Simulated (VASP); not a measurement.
Set up this calculation in VASP 6.6.1, as the native input.

```yaml
Task: single point
Functional: PBE
Potentials_or_basis: VASP PAW PBE potentials, release 64 (In_d, Sb)
Cutoff: 500 eV
k_mesh: 8 × 8 × 14
Occupations: gaussian, width 0.1 eV
Spin: no spin polarisation
Dipole_correction: no
Further_INCAR_settings: ALGO = Normal; EDIFF = 1e-06; NBANDS = 26
```

The structure of InSb lies in POSCAR:

```
InSb
1.0
    6.0710686584      0.0000000000      0.0000000000
    0.0000000000      6.0992825876      0.0000000000
    0.0000000000      0.0000000000      3.2579628043
In Sb
2 2
Direct
    0.0000000000      0.0000000000      0.0135422601
    0.5000000000      0.5000000000      0.9864577399
    0.0000000000      0.5000000000      0.2342170131
    0.5000000000      0.0000000000      0.7657829869
```

These files were run (other wordings do the same):

INCAR

```
SYSTEM = InSb
  PREC = Accurate
  ENCUT = 500
  EDIFF = 1E-6
  ISMEAR = 0
  SIGMA = 0.1
  LREAL = .FALSE.
  LASPH = .TRUE.
  NELM = 120
  ALGO = Normal
  ISIF = 2
  LWAVE = .FALSE.
  LCHARG = .FALSE.
  GGA = PE
  NBANDS = 26
  GGA_COMPAT = .FALSE.
```

KPOINTS

```
regular mesh
0
G
  8 8 14
  0 0 0
```

Potentials or basis: VASP PAW PBE potentials, release 64 (In_d, Sb).

The run is started by

```sh
$ cat potpaw_PBE.64/In_d/POTCAR potpaw_PBE.64/Sb/POTCAR > POTCAR
$ mpirun -np 1 vasp_std > vasp.out
```

Results of the run:

```yaml
Pressure: -2.2 GPa
Band_gap_on_the_k_mesh: zero (bands 18 and 19 overlap by 2.49 eV)
```

Caveat: spin-orbit coupling is left out, which moves the levels of the heavy elements.

It took 9.2 min on 1 thread of Oxide Virtual Turin-like Processor (shared host), peak memory 0.57 GiB.
